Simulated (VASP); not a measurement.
A run of VASP 6.6.1:

INCAR

```
SYSTEM = Ta
PREC = Accurate
ENCUT = 500
EDIFF = 1E-7
ISMEAR = 0
SIGMA = 0.1
LREAL = .False.
LASPH = .True.
NELM = 120
ALGO = Normal
ISIF = 3
LWAVE = .False.
LCHARG = .False.
GGA = PS
IBRION = 2
NSW = 90
EDIFFG = -0.04
GGA_COMPAT = .False.
NELMIN = 4
```

Contents of KPOINTS:

```
Automatic mesh
0
Gamma
  6 6 6
  0 0 0
```

POSCAR

```
Ta
1.0
    1.5842917394      0.9146912623      2.0458420893
   -1.5842917394      0.9146912623      2.0458420893
    0.0000000000     -1.8293825244      2.0458420893
Ta
1
Direct
    0.0000000000      0.0000000000      0.0000000000
```

Potentials or basis: VASP PAW PBE potentials, release 64 (Ta_pv).

Command:

```sh
$ cat potpaw_PBE.64/Ta_pv/POTCAR > POTCAR
$ mpirun -np 1 vasp_std > vasp.out
```

Hardware: 1 thread of AMD EPYC 7R43 64-Core Processor (Zen 3), with other jobs on the host.

Estimate the wall time of this run.

Wall time 33 s on 1 thread of AMD EPYC 7R43 64-Core Processor (Zen 3), on a shared host, peak memory 0.09 GiB. Counts: scf iterations 71, k points 32, ion steps 10.
